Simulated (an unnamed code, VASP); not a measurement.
## InSe: VASP beside the unnamed code

The input INCAR:

```
PREC = Accurate ; ENCUT = 520
EDIFF = 1E-7 ; ISMEAR = 0
SIGMA = 0.03 ; LREAL = F
LASPH = T ; NELM = 80
ALGO = Normal ; ISIF = 2
LWAVE = F ; LCHARG = F
GGA = PE ; IVDW = 12
NBANDS = 27
```

File KPOINTS:

```
Automatic mesh
0
Gamma
  12 12 12
```

POSCAR

```
InSe
1.0
    2.0181972250      1.1652067111      8.3033250854
   -2.0181972250      1.1652067111      8.3033250854
    0.0000000000     -2.3304134223      8.3033250854
In Se
2 2
Direct
    0.0000475051      0.0000475051      0.0000475051
    0.1121766890      0.1121766890      0.1121766890
    0.6151385375      0.6151385375      0.6151385375
    0.8303372684      0.8303372684      0.8303372684
```

Input for the unnamed code:

```yaml
crystal:
  lattice:
    - [2.018197225, 1.1652067111, 8.3033250854]
    - [-2.018197225, 1.1652067111, 8.3033250854]
    - [0.0, -2.3304134223, 8.3033250854]
  atoms:
    - { symbol: In, position: [4.75051e-05, 4.75051e-05, 4.75051e-05] }
    - { symbol: In, position: [0.112176689, 0.112176689, 0.112176689] }
    - { symbol: Se, position: [0.6151385375, 0.6151385375, 0.6151385375] }
    - { symbol: Se, position: [0.8303372684, 0.8303372684, 0.8303372684] }
basis:
  ecutwfc: 420
kpoints:
  mp_grid: { grid: [12, 12, 12] }
hamiltonian:
  xc: pbe
  dispersion: d3bj
scf:
  occupations: { method: gaussian, width: 0.03 }
output:
  forces: true
  stress: true
  eigenvalues: true
  write_density: true
  write_potential: true
  elf: true
  volumetric_format: npy
```

Alike in both runs: task single point; functional PBE; dispersion D3(BJ); k mesh 12 × 12 × 12; occupations gaussian, width 0.03 eV; no spin polarisation.

|  | VASP | unnamed code |
| --- | --- | --- |
| version | VASP 6.6.1 | unnamed code |
| potentials or method | VASP PAW PBE potentials, release 64 (In_d, Se) | scalar-relativistic, plane waves, PAW |
| plane-wave cutoff (eV) | 520 | 420 |
| valence electrons in the cell | 38 | 58 |

|  | VASP | unnamed code | unnamed code less VASP |
| --- | --- | --- | --- |
| gap on the k mesh at the Fermi level (eV) | 0.29 | 0.30 | +0.013 |
| least direct gap on the mesh (eV) | 0.29 | 0.30 | +0.013 |
| pressure (GPa) | 0.0 | 0.0 | -0.04 |
| rms of the force components (eV/Å) | 0.007 | 0.001 | -0.0063 |

Atom by atom the forces differ by 0.008 eV/Å (rms over components). VASP's potentials hold 38 valence electrons a cell and the unnamed code's 58, so a difference there can come from the potentials and not from the codes.

How long it took:

- unnamed code: 86 s of wall time on 1 thread of an Intel Xeon Platinum 8175M (Skylake/Cascade Lake), started by `dft run input.yaml --threads 1 --pin off --max-ram 2560MiB --backend cpu --events-out ev --progress --plain --runs-dir out`.

Each time is that of a single run on a host shared with other jobs, which can slow it. A run may also have computed things that aren't shown. The unnamed code was a development build.
